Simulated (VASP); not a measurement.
# CsH (F-43m) in VASP: further runs

The runs below take CsH through single point, with PBE, r2SCAN.

All numbers are computed with VASP 6.6.1; they aren't measurements. Logs are shortened: lines on timing, memory, paths and dates and some standing lists are left out, and cuts for length are marked.

## 1. The cell of the first run

It takes space group F-43m (No. 216, cubic). The conventional cell has a = 7.060 Å, b = 7.060 Å, c = 7.060 Å, α = 90.00°, β = 90.00°, γ = 90.00°. Within 4.0 Å of Cs (site symmetry -43m) lie 4 H at 3.06 Å. Within 4.0 Å of H (site symmetry -43m) lie 4 Cs at 3.06 Å.

## 2. Single point, PBE (volume changed by +3%)

Input file INCAR:

```
PREC     = Accurate       # precision mode
ENCUT    = 500            # plane-wave cutoff, eV
EDIFF    = 1E-6           # SCF threshold, eV
ISMEAR   = 0              # smearing method
SIGMA    = 0.01           # smearing width, eV
LREAL    = False          # projectors in reciprocal space
LASPH    = True           # aspherical terms in the spheres
NELM     = 120            # most SCF steps
ALGO     = Normal         # electronic algorithm
ISIF     = 2              # what is computed and relaxed
LWAVE    = False          # write WAVECAR
LCHARG   = True           # write CHGCAR
GGA      = PE             # functional
LELF     = True           # ELF
LVHAR    = True         
NBANDS   = 12             # bands
GGA_COMPAT= False
```

Input file KPOINTS:

```
Automatic mesh
0
Gamma
  6 6 6
```

Input file POSCAR:

```
CsH
1.0
    0.0000000000      3.5297826036      3.5297826036
    3.5297826036      0.0000000000      3.5297826036
    3.5297826036      3.5297826036      0.0000000000
Cs H
1 1
Direct
    0.0000000000      0.0000000000      0.0000000000
    0.2500000000      0.2500000000      0.2500000000
```

Potentials or basis: VASP PAW PBE potentials, release 64 (Cs_sv, H).

The run is started by

```
$ cat potpaw_PBE.64/Cs_sv/POTCAR potpaw_PBE.64/H/POTCAR > POTCAR
$ mpirun -np 1 vasp_std > vasp.out
```

OUTCAR:

```text
PREC = Accurate
   ENCUT = 500
   EDIFF = 1E-6
   ISMEAR = 0
   LREAL = False
   LASPH = True
   NELM = 120
   ISIF = 2
   GGA = PE

 ion  position               nearest neighbor table
   1  0.000  0.000  0.000-
   2  0.250  0.250  0.250-

  LATTYP: Found a face centered cubic cell.
 ALAT       =     7.0595652072

  Lattice vectors:

 A1 = (   0.0000000000,   3.5297826036,   3.5297826036)
 A2 = (   3.5297826036,   0.0000000000,   3.5297826036)
 A3 = (   3.5297826036,   3.5297826036,   0.0000000000)

Analysis of symmetry for initial positions (statically):
=====================================================================
 Subroutine PRICEL returns:
 Original cell was already a primitive cell.

 Routine SETGRP: Setting up the symmetry group for a
 face centered cubic supercell.

 Subroutine GETGRP returns: Found 24 space group operations
 (whereof 24 operations were pure point group operations)
 out of a pool of 48 trial point group operations.

The static configuration has the point symmetry T_d .

Analysis of symmetry for dynamics (positions and initial velocities):
=====================================================================
 Subroutine PRICEL returns:
 Original cell was already a primitive cell.

 Routine SETGRP: Setting up the symmetry group for a
 face centered cubic supercell.

 Subroutine GETGRP returns: Found 24 space group operations
 (whereof 24 operations were pure point group operations)
 out of a pool of 48 trial point group operations.

The dynamic configuration has the point symmetry T_d .

 Subroutine INISYM returns: Found 24 space group operations
 (whereof 24 operations are pure point group operations),
 and found     1 'primitive' translations

----------------------------------------------------------------------------------------

                                     Primitive cell

  volume of cell :      87.9577

  direct lattice vectors                    reciprocal lattice vectors
     0.000000000  3.529782604  3.529782604    -0.141651783  0.141651783  0.141651783
     3.529782604  0.000000000  3.529782604     0.141651783 -0.141651783  0.141651783
     3.529782604  3.529782604  0.000000000     0.141651783  0.141651783 -0.141651783

  length of vectors
     4.991866430  4.991866430  4.991866430     0.245348085  0.245348085  0.245348085

  position of ions in fractional coordinates (direct lattice)
     0.000000000  0.000000000  0.000000000
     0.250000000  0.250000000  0.250000000

  ion indices of the primitive-cell ions
   primitive index   ion index
                 1           1
                 2           2

----------------------------------------------------------------------------------------

 KPOINTS: Automatic mesh

Automatic generation of k-mesh.
 Grid dimensions read from file:
 generate k-points for:    6    6    6

 Generating k-lattice:

  Cartesian coordinates                     Fractional coordinates (reciprocal lattice)
    -0.023608631  0.023608631  0.023608631     0.166666667  0.000000000  0.000000000
     0.023608631 -0.023608631  0.023608631     0.000000000  0.166666667  0.000000000
     0.023608631  0.023608631 -0.023608631     0.000000000  0.000000000  0.166666667

  Length of vectors
     0.040891348  0.040891348  0.040891348

  Shift w.r.t. Gamma in fractional coordinates (k-lattice)
     0.000000000  0.000000000  0.000000000

 Subroutine IBZKPT returns following result:
 ===========================================

 Found     16 irreducible k-points:

 Following reciprocal coordinates:
            Coordinates               Weight
  0.000000  0.000000  0.000000      1.000000
  0.166667  0.000000  0.000000      8.000000
  0.333333  0.000000  0.000000      8.000000
  0.500000  0.000000  0.000000      4.000000
  0.166667  0.166667  0.000000      6.000000
  0.333333  0.166667  0.000000     24.000000
[... 8 lines left out ...]
 -0.333333  0.333333  0.166667     24.000000
 -0.333333  0.500000  0.166667     12.000000
   k-points           NKPTS =     16   k-points in BZ     NKDIM =     16   number of bands    NBANDS=     12
   number of dos      NEDOS =    301   number of ions     NIONS =      2
   total plane-waves  NPLWV =  46656
   dimension x,y,z NGX =    36 NGY =   36 NGZ =   36
   dimension x,y,z NGXF=    72 NGYF=   72 NGZF=   72
   ions per type =               1   1
   NGX,Y,Z   is equivalent  to a cutoff of  11.99, 11.99, 11.99 a.u.
   NGXF,Y,Z  is equivalent  to a cutoff of  23.98, 23.98, 23.98 a.u.
 SYSTEM =  unknown system
   PREC   = accura    normal or accurate (medium, high low for compatibility)
   ISTART =      0    job   : 0-new  1-cont  2-samecut
   ICHARG =      2    charge: 1-file 2-atom 10-const
   ISPIN  =      1    spin polarized calculation?
   LNONCOLLINEAR =      F non collinear calculations
   LSORBIT =      F    spin-orbit coupling
   LASPH  =      T    aspherical Exc in radial PAW
   ENCUT  =  500.0 eV  36.75 Ry    6.06 a.u.   9.10  9.10  9.10*2*pi/ulx,y,z
   NELM   =    120;   NELMIN=  2; NELMDL= -5     # of ELM steps
   EDIFF  = 0.1E-05   stopping-criterion for ELM
   LREAL  =      F    real-space projection
   EDIFFG = 0.1E-04   stopping-criterion for IOM
   NSW    =      0    number of steps for IOM
   IBRION =     -1    ionic relax: 0-MD 1-quasi-New 2-CG
   NFREE  =      0    steps in history (QN), initial steepest desc. (CG)
   ISIF   =      2    stress and relaxation
   ISYM   =      2    0-nonsym 1-usesym 2-fastsym
   POTIM  = 0.5000    time-step for ionic-motion
   TEBEG  =    0.0;   TEEND  =   0.0 temperature during run
   PSTRESS=    0.0 pullay stress
   NELECT =      10.0000    total number of electrons
   NUPDOWN=      -1.0000    fix difference up-down
   EMIN   =  10.00;   EMAX   =-10.00  energy-range for DOS
   EFERMI =   0.00;   METHOD = LEGACY
   ISMEAR =     0;   SIGMA  =   0.01  broadening in eV -4-tet -1-fermi 0-gaus
   EFERMI_NEDOS =   21; number of points for ismear=-14 and -15
   IALGO  =     38    algorithm
   IMIX   =      4    mixing-type and parameters
     AMIX     =   0.40;   BMIX     =  1.00
     AMIX_MAG =   1.60;   BMIX_MAG =  1.00
  volume/ion in A,a.u.               =      43.98       296.78
  Fermi-wavevector in a.u.,A,eV,Ry     =   0.793080  1.498703  8.557732  0.628976
  Thomas-Fermi vector in A             =   1.898945
   LORBIT       =      0    0 simple, 1 ext, 2 COOP (PROOUT), +10 PAW based schemes
   GGA     = PE    functional components
   LHFCALC =     F    Hartree Fock is set to
   AEXX    =    0.0000 exact exchange contribution
   IVDW    =     0    specifies the selected vdW correction
   LEPSILON=     F    determine dielectric tensor
   LRPA    =     F    only Hartree local field effects (RPA)
 non-spin polarized calculation
 Gauss-broadening in eV      SIGMA  =   0.01
  energy-cutoff  :      500.00
  volume of cell :       87.96
 maximum number of plane-waves:      2252
   NGX = 19   NGY = 19   NGZ = 19

 number of electron      10.0000000 magnetization

 Free energy of the ion-electron system (eV)
  ---------------------------------------------------
  ext. energy  EPLUGINS =         0.00000000
  ---------------------------------------------------
  free energy    TOTEN  =        -4.44325326 eV

  energy without entropy =       -4.44325326  energy(sigma->0) =       -4.44325326

 E-fermi :  -0.9837     XC(G=0):  -5.9585

 val. band max:       -1.0870798466   @ k =  -0.3333   0.5000   0.1667
 cond. band min:       1.8058827041   @ k =   0.5000   0.5000   0.0000
 fundamental gap:      2.8929625506
 Fermi energy:        -0.9836629615

 k-point     1 :       0.0000    0.0000    0.0000
  band No.  band energies     occupation
      1     -22.2386      2.00000
      2      -8.9235      2.00000
      3      -8.9235      2.00000
      4      -8.9235      2.00000
      5      -2.1040      2.00000
      6       3.0825      0.00000
      7       3.9728      0.00000
      8       3.9728      0.00000
      9       3.9728      0.00000
     10       5.4798      0.00000
     11       5.4798      0.00000
     12       8.8245      0.00000

 k-point     2 :       0.1667    0.0000    0.0000
  band No.  band energies     occupation
      1     -22.2330      2.00000
      2      -9.0190      2.00000
      3      -8.9345      2.00000
      4      -8.9345      2.00000
      5      -1.8803      2.00000
      6       2.4563      0.00000
      7       4.1181      0.00000
      8       4.1181      0.00000
      9       4.9226      0.00000
     10       5.2772      0.00000
     11       5.2772      0.00000
     12       8.0042      0.00000

 k-point     3 :       0.3333    0.0000    0.0000
  band No.  band energies     occupation
      1     -22.2218      2.00000
      2      -9.1978      2.00000
      3      -8.9562      2.00000
      4      -8.9562      2.00000
      5      -1.4977      2.00000
      6       2.2785      0.00000
      7       4.0496      0.00000
      8       4.0496      0.00000
      9       5.3813      0.00000
     10       5.7162      0.00000
     11       5.7162      0.00000
     12       7.7992      0.00000

 k-point     4 :       0.5000    0.0000    0.0000
  band No.  band energies     occupation
      1     -22.2162      2.00000
      2      -9.2818      2.00000
      3      -8.9670      2.00000
      4      -8.9670      2.00000
      5      -1.3552      2.00000
      6       2.5042      0.00000
      7       3.9127      0.00000
      8       3.9127      0.00000
      9       5.2377      0.00000
     10       6.4782      0.00000
     11       6.4782      0.00000
     12       7.0306      0.00000

 k-point     5 :       0.1667    0.1667    0.0000
  band No.  band energies     occupation
      1     -22.2312      2.00000
      2      -9.0199      2.00000
      3      -8.9532      2.00000
      4      -8.9532      2.00000
      5      -1.8048      2.00000
      6       2.2948      0.00000
      7       4.2596      0.00000
      8       4.2596      0.00000
      9       4.4991      0.00000
     10       5.3246      0.00000
     11       5.6894      0.00000
     12       8.7454      0.00000
[... 108 lines left out ...]
      1     -22.2089      2.00000
      2      -9.2722      2.00000
      3      -9.0407      2.00000
      4      -9.0407      2.00000
      5      -1.1111      2.00000
      6       1.8059      0.00000
      7       3.2193      0.00000
      8       6.4041      0.00000
      9       6.4041      0.00000
     10       6.5355      0.00000
     11       6.8160      0.00000
     12       6.8160      0.00000

 k-point    14 :       0.5000    0.3333    0.1667
  band No.  band energies     occupation
      1     -22.2144      2.00000
      2      -9.1976      2.00000
      3      -9.0626      2.00000
      4      -8.9963      2.00000
      5      -1.2370      2.00000
      6       2.2433      0.00000
      7       3.1899      0.00000
      8       4.6677      0.00000
      9       5.2914      0.00000
     10       6.6015      0.00000
     11       6.7539      0.00000
     12       7.5715      0.00000

 k-point    15 :      -0.3333    0.3333    0.1667
  band No.  band energies     occupation
      1     -22.2107      2.00000
      2      -9.2065      2.00000
      3      -9.1075      2.00000
      4      -9.0144      2.00000
      5      -1.1357      2.00000
      6       2.5969      0.00000
      7       2.9370      0.00000
      8       4.3850      0.00000
      9       5.6336      0.00000
     10       6.6322      0.00000
     11       6.7898      0.00000
     12       7.5340      0.00000

 k-point    16 :      -0.3333    0.5000    0.1667
  band No.  band energies     occupation
      1     -22.2088      2.00000
      2      -9.2201      2.00000
      3      -9.0970      2.00000
      4      -9.0441      2.00000
      5      -1.0871      2.00000
      6       2.2297      0.00000
      7       3.1695      0.00000
      8       4.4739      0.00000
      9       6.5710      0.00000
     10       6.7531      0.00000
     11       6.8100      0.00000
     12       6.8693      0.00000

------------------------ aborting loop because EDIFF is reached ----------------------------------------

  FORCE on cell =-STRESS in cart. coord.  units (eV):
  Direction    XX          YY          ZZ          XY          YZ          ZX
  --------------------------------------------------------------------------------------
  -------------------------------------------------------------------------------------
  Total       -0.0930605     -0.0930605     -0.0930605      0.0000000      0.0000000     -0.0000000
  in kB       -1.6951257     -1.6951257     -1.6951257      0.0000000      0.0000000     -0.0000000
  external PRESSURE =      -1.6951257 kB  Pullay stress =       0.0000000 kB

 VOLUME and BASIS-vectors are now :
 -----------------------------------------------------------------------------
  energy-cutoff  :      500.00
  volume of cell :       87.96
      direct lattice vectors                 reciprocal lattice vectors
     0.000000000  3.529782604  3.529782604    -0.141651783  0.141651783  0.141651783
     3.529782604  0.000000000  3.529782604     0.141651783 -0.141651783  0.141651783
     3.529782604  3.529782604  0.000000000     0.141651783  0.141651783 -0.141651783

 POSITION                                       TOTAL-FORCE (eV/Angst)
 -----------------------------------------------------------------------------------
      0.00000      0.00000      0.00000         0.000000      0.000000      0.000000
      1.76489      1.76489      1.76489        -0.000000     -0.000000     -0.000000
 -----------------------------------------------------------------------------------
    total drift:                                0.000000      0.000000      0.000000

  FREE ENERGIE OF THE ION-ELECTRON SYSTEM (eV)
  ---------------------------------------------------
  free  energy   TOTEN  =        -4.4432532596 eV

  energy  without entropy=       -4.4432532596  energy(sigma->0) =       -4.44325326
```

Wall time 42 s (1 thread of Intel Xeon 8259CL, shared host); peak memory 0.2 GiB.

What came out:

```yaml
Free_energy: -4.4433 eV
Pressure: -0.2 GPa
Band_gap_on_the_k_mesh: 2.89 eV, indirect (least direct gap 2.92 eV)
```

Caveat: spin-orbit coupling is left out, which moves the levels of the heavy elements.

[end of part 1 of 2]
